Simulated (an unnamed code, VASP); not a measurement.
## In2SnTe3: VASP beside the unnamed code

INCAR

```
ALGO = Normal
EDIFF = 1E-6
ENCUT = 500
GGA_COMPAT = F
ISIF = 2
ISMEAR = 0
LASPH = T
LCHARG = F
LREAL = F
LWAVE = F
NBANDS = 38
NELM = 120
PREC = Accurate
SIGMA = 0.1
```

Contents of KPOINTS:

```
k-points
0
Gamma
  10 10 4
```

The input POSCAR:

```
In2SnTe3
1.0
    4.3699455183      0.0000000000      0.0000000000
    0.0000000000      4.3699455183      0.0000000000
    0.0000000000      0.0000000000     10.4639316250
In Sn Te
2 1 3
Direct
    0.0000000000      0.5000000000      0.6231604357
    0.5000000000      0.0000000000      0.3768395643
    0.0000000000      0.0000000000      0.0000000000
    0.0000000000      0.5000000000      0.3313863436
    0.5000000000      0.0000000000      0.6686136564
    0.5000000000      0.5000000000      0.0000000000
```

Input for the unnamed code:

```yaml
crystal:
  lattice:
    - [4.3699455183, 0.0, 0.0]
    - [0.0, 4.3699455183, 0.0]
    - [0.0, 0.0, 10.463931625]
  atoms:
    - { symbol: In, position: [0.0, 0.5, 0.6231604357] }
    - { symbol: In, position: [0.5, 0.0, 0.3768395643] }
    - { symbol: Sn, position: [0.0, 0.0, 0.0] }
    - { symbol: Te, position: [0.0, 0.5, 0.3313863436] }
    - { symbol: Te, position: [0.5, 0.0, 0.6686136564] }
    - { symbol: Te, position: [0.5, 0.5, 0.0] }
basis:
  ecutwfc: 420
kpoints:
  mp_grid: { grid: [10, 10, 4] }
hamiltonian:
  xc: lda
scf:
  occupations: { method: gaussian, width: 0.1 }
  mixing: { algorithm: anderson, beta: 0.05 }
  convergence: { dr2_threshold: 1.0e-11 }
output:
  forces: true
  eigenvalues: true
  stress: true
```

Alike in both runs: task single point; functional LDA; k mesh 10 × 10 × 4; occupations gaussian, width 0.1 eV; no spin polarisation.

```csv
,VASP,unnamed code
version,VASP 6.6.1,unnamed code
potentials or method,"VASP PAW LDA potentials, release 64 (In_d, Sn_d, Te)","scalar-relativistic, plane waves, PAW"
plane-wave cutoff (eV),500,420
valence electrons in the cell,58,88
```

```tsv
	VASP	unnamed code	unnamed code less VASP
gap on the k mesh at the Fermi level (eV)	none	none	-
pressure (GPa)	-3.4	-3.4	-0.04
traceless stress, the component that is largest in VASP (GPa)	0.66	0.67	+0.018
rms of the force components (eV/Å)	0.064	0.068	+0.0035
```

LDA's correlation is that of Perdew and Zunger in VASP and of Perdew and Wang (1992) in the unnamed code. Atom by atom the forces differ by 0.004 eV/Å (rms over components). A gap of «none» marks a metal or a gap that the smearing closes. VASP's potentials hold 58 valence electrons a cell and the unnamed code's 88, so a difference there can come from the potentials and not from the codes.

Spin-orbit coupling is off throughout.

Time and hardware:

|  | VASP | unnamed code |
| --- | --- | --- |
| wall time | not given | 205 s |
| run on | 1 core | 1 thread |
| processor | virtual AMD Turin | Intel Xeon at 2.7 GHz |
| launch command | `mpirun -np 1 vasp_std > vasp.out` | `dft run input.yaml --threads 1 --pin off --max-ram 2560MiB --backend cpu --events-out ev --progress --plain --runs-dir out` |

Each time is that of a single run on a host shared with other jobs, which can slow it. A run may also have computed things that aren't shown. The unnamed code was a development build.
